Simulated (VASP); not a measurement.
# Cr (P6/mmm) in VASP: a series of runs, part 2 of 2

VASP 6.6.1.

**5. Single point, BLYP (12.26 Å³/atom)**

This run uses another cell than the first one, of 12.26 Å³/atom.

Contents of INCAR:

```
SYSTEM = Cr
PREC     = Accurate       ! precision mode
ENCUT    = 520            ! plane-wave cutoff, eV
EDIFF    = 1E-6           ! SCF threshold, eV
ISMEAR   = -1             ! smearing method
SIGMA    = 0.1            ! smearing width, eV
LREAL    = .False.        ! projectors in reciprocal space
LASPH    = .True.         ! aspherical terms in the spheres
NELM     = 80             ! most SCF steps
ALGO     = Normal         ! electronic algorithm
ISIF     = 2              ! what is computed and relaxed
LWAVE    = .False.        ! write WAVECAR
LCHARG   = .False.        ! write CHGCAR
GGA      = B5             ! functional
ALDAX    = 1.0          
AGGAX    = 1.0          
AGGAC    = 1.0          
ALDAC    = 0.0          
NBANDS   = 25             ! bands
```

Contents of KPOINTS:

```
Automatic mesh
0
Gamma
  10 10 15
  0 0 0
```

Contents of POSCAR:

```
Cr
1.0
    4.2904483591      0.0000000000      0.0000000000
   -2.1452241795      3.7156372726      0.0000000000
    0.0000000000      0.0000000000      2.3063993473
Cr
3
Direct
    1.0000000000      0.0000000000      0.0000000000
    0.3333333333      0.6666666667      0.5000000000
    0.6666666667      0.3333333333      0.5000000000
```

Potentials or basis: VASP PAW PBE potentials, release 64 (Cr_pv).

Launch:

```bash
$ cat potpaw_PBE.64/Cr_pv/POTCAR > POTCAR
$ mpirun -np 1 vasp_std > vasp.out
```

OUTCAR:

```text
SYSTEM = Cr
   PREC = Accurate
   ENCUT = 520
   EDIFF = 1E-6
   ISMEAR = -1
   LREAL = .False.
   LASPH = .True.
   NELM = 80
   ISIF = 2
   GGA = B5

 ion  position               nearest neighbor table
   1  0.000  0.000  0.000-   2 2.73   3 2.73   2 2.73   3 2.73   2 2.73   2 2.73   3 2.73   3 2.73
                             3 2.73   3 2.73   2 2.73   2 2.73
   2  0.333  0.667  0.500-   3 2.48   3 2.48   3 2.48   1 2.73   1 2.73   1 2.73   1 2.73   1 2.73
                             1 2.73
   3  0.667  0.333  0.500-   2 2.48   2 2.48   2 2.48   1 2.73   1 2.73   1 2.73   1 2.73   1 2.73
                             1 2.73

  LATTYP: Found a hexagonal cell.
[... 870 lines left out ...]
  --------------------------------------------------------------------------------------
  -------------------------------------------------------------------------------------
  Total       -0.0748773     -0.0748773      0.1258971     -0.0000000     -0.0000000      0.0000000
  in kB       -3.2627967     -3.2627967      5.4859993     -0.0000000     -0.0000000      0.0000000
  external PRESSURE =      -0.3465314 kB  Pullay stress =       0.0000000 kB

 VOLUME and BASIS-vectors are now :
 -----------------------------------------------------------------------------
  energy-cutoff  :      520.00
  volume of cell :       36.77
      direct lattice vectors                 reciprocal lattice vectors
     4.290448359  0.000000000  0.000000000     0.233075874  0.134566418  0.000000000
    -2.145224179  3.715637273  0.000000000     0.000000000  0.269132837  0.000000000
     0.000000000  0.000000000  2.306399347     0.000000000  0.000000000  0.433576259

 POSITION                                       TOTAL-FORCE (eV/Angst)
 -----------------------------------------------------------------------------------
      0.00000      0.00000      0.00000         0.000000      0.000000      0.000000
     -0.00000      2.47709      1.15320         0.000000      0.000000     -0.000000
      2.14522      1.23855      1.15320        -0.000000      0.000000      0.000000
 -----------------------------------------------------------------------------------
    total drift:                               -0.000000      0.000000      0.000000

  FREE ENERGIE OF THE ION-ELECTRON SYSTEM (eV)
  ---------------------------------------------------
  free  energy   TOTEN  =       -24.1263720384 eV

  energy  without entropy=      -23.9643461339  energy(sigma->0) =      -24.04535909
```

OSZICAR:

```text
N       E                     dE             d eps       ncg     rms          rms(c)
DAV:   1     0.418775536772E+03    0.41878E+03   -0.20662E+04  5600   0.177E+03
DAV:   2    -0.898408477923E+01   -0.42776E+03   -0.41792E+03  5711   0.523E+02
DAV:   3    -0.274440834990E+02   -0.18460E+02   -0.17843E+02  6605   0.124E+02
DAV:   4    -0.279077731234E+02   -0.46369E+00   -0.45915E+00  6383   0.186E+01
DAV:   5    -0.279215724044E+02   -0.13799E-01   -0.13794E-01  6989   0.310E+00    0.188E+01
DAV:   6    -0.242517038942E+02    0.36699E+01   -0.24350E+01  5956   0.461E+01    0.417E+00
DAV:   7    -0.259980384777E+02   -0.17463E+01   -0.99458E+00  7399   0.324E+01    0.149E+01
DAV:   8    -0.241358766838E+02    0.18622E+01   -0.70358E+00  7189   0.170E+01    0.157E+00
DAV:   9    -0.241325489255E+02    0.33278E-02   -0.15721E-01  6784   0.355E+00    0.101E+00
DAV:  10    -0.241263242867E+02    0.62246E-02   -0.27147E-02  6934   0.196E+00    0.124E-01
DAV:  11    -0.241264112498E+02   -0.86963E-04   -0.16846E-03  6330   0.445E-01    0.753E-02
DAV:  12    -0.241263749610E+02    0.36289E-04   -0.28806E-04  7032   0.181E-01    0.205E-02
DAV:  13    -0.241263732504E+02    0.17106E-05   -0.23192E-05  7443   0.409E-02    0.120E-02
DAV:  14    -0.241263726820E+02    0.56836E-06   -0.10293E-05  5960   0.336E-02    0.493E-03
DAV:  15    -0.241263720384E+02    0.64364E-06   -0.18354E-06  3799   0.133E-02
   1 F= -.24126372E+02 E0= -.24045359E+02  d E =-.162026E+00
```

stdout:

```text
POSCAR found type information on POSCAR Cr
 POSCAR found :  1 types and       3 ions
 scaLAPACK will be used
 -----------------------------------------------------------------------------
|                                                                             |
|                                                                             |
|     You enforced a specific xc type in the INCAR file but a different       |
|     I HOPE YOU KNOW WHAT YOU ARE DOING!                                     |
|                                                                             |
 -----------------------------------------------------------------------------

 LDA part: xc-table for (Slater(with rela. corr.)+VWN5), standard interpolation
 POSCAR, INCAR and KPOINTS ok, starting setup
 FFT: planning ... GRIDC
 FFT: planning ... GRID_SOFT
 FFT: planning ... GRID
 WAVECAR not read
 entering main loop
```

It took 61 s on 1 thread of Intel Xeon 6975P-C (Granite Rapids), shared host; peak memory 0.19 GiB.

Results:

| Quantity | Value |
| --- | --- |
| Free energy | -24.1264 eV |
| Pressure | 0.0 GPa |
| Band gap on the k mesh | zero (bands 18 and 19 overlap by 0.94 eV) |

Levels at points of the mesh, in eV from the Fermi level:
| k point | band 16 | band 17 | band 18 | band 19 | band 20 | band 21 |
| --- | --- | --- | --- | --- | --- | --- |
| (0.00, 0.00, 0.00) | -1.92 | -1.84 | -0.35 | -0.35 | 1.28 | 1.28 |
| (0.50, 0.00, 0.00) | -1.78 | -1.54 | 0.59 | 0.77 | 1.24 | 1.41 |

Caveat: the PAW data sets were made with another functional, which shifts forces and pressure a little; the run has no spin polarisation. Spin polarisation is off, so any magnetic state and its effect on volume and gap are missing.

**6. Single point, BLYP (12.75 Å³/atom)**

This run uses another cell than the first one, of 12.75 Å³/atom.

Contents of INCAR:

```
SYSTEM = Cr
  AGGAC = 1.0
  AGGAX = 1.0
  ALDAC = 0.0
  ALDAX = 1.0
  ALGO = Normal
  EDIFF = 1E-6
  ENCUT = 520
  GGA = B5
  ISIF = 2
  ISMEAR = -1
  LASPH = .True.
  LCHARG = .False.
  LREAL = .False.
  LWAVE = .False.
  NBANDS = 25
  NELM = 60
  PREC = Accurate
  SIGMA = 0.1
```

Contents of KPOINTS:

```
k-points
0
Gamma
  10 10 15
  0 0 0
```

Contents of POSCAR:

```
Cr
1.0
    4.3469081016      0.0000000000      0.0000000000
   -2.1734540508      3.7645328439      0.0000000000
    0.0000000000      0.0000000000      2.3367501877
Cr
3
Direct
    1.0000000000      0.0000000000      0.0000000000
    0.3333333333      0.6666666667      0.5000000000
    0.6666666667      0.3333333333      0.5000000000
```

Potentials or basis: VASP PAW PBE potentials, release 64 (Cr_pv).

Launch:

```bash
$ cat potpaw_PBE.64/Cr_pv/POTCAR > POTCAR
$ mpirun -np 1 vasp_std > vasp.out
```

It took 54 s on 1 thread of Intel Xeon 6975P-C (Granite Rapids), shared host; peak memory 0.19 GiB.

The run converged. Its results:

- Free energy: -24.0903 eV
- Pressure: -7.8 GPa
- Band gap on the k mesh: zero (bands 18 and 19 overlap by 0.86 eV)

Levels at points of the mesh, in eV from the Fermi level:
| k point | band 16 | band 17 | band 18 | band 19 | band 20 | band 21 |
| --- | --- | --- | --- | --- | --- | --- |
| (0.00, 0.00, 0.00) | -1.83 | -1.75 | -0.32 | -0.32 | 1.23 | 1.23 |
| (0.50, 0.00, 0.00) | -1.70 | -1.45 | 0.54 | 0.74 | 1.17 | 1.34 |

Caveat: the cell stands under tension; the PAW data sets were made with another functional, which shifts forces and pressure a little; the run has no spin polarisation.

**7. The runs side by side**

```csv
cell,gap on the mesh (eV),pressure (GPa)
"a = 4.111, b = 4.111, c = 2.210 Å, angles 90.0, 90.0, 120.0°, 3 atoms",none,36.1
"a = 4.173, b = 4.173, c = 2.243 Å, angles 90.0, 90.0, 120.0°, 3 atoms",none,21.4
"a = 4.232, b = 4.232, c = 2.275 Å, angles 90.0, 90.0, 120.0°, 3 atoms",none,9.6
"a = 4.290, b = 4.290, c = 2.306 Å, angles 90.0, 90.0, 120.0°, 3 atoms",none,0.0
"a = 4.347, b = 4.347, c = 2.337 Å, angles 90.0, 90.0, 120.0°, 3 atoms",none,-7.8
```

Alike in all rows: task single point; level BLYP; potentials or basis VASP PAW PBE potentials, release 64 (Cr_pv); no spin polarisation; k mesh 10 × 10 × 15; cutoff (eV) 520; smearing fermi-dirac 0.1 eV.

Caveats: the PAW data sets were made with another functional, which shifts forces and pressure a little; the run has no spin polarisation; the cell stands under pressure (at least some runs); the cell stands under tension (at least some runs).

Total energies depend on the potentials used, so only differences within one code and one set of settings carry meaning.
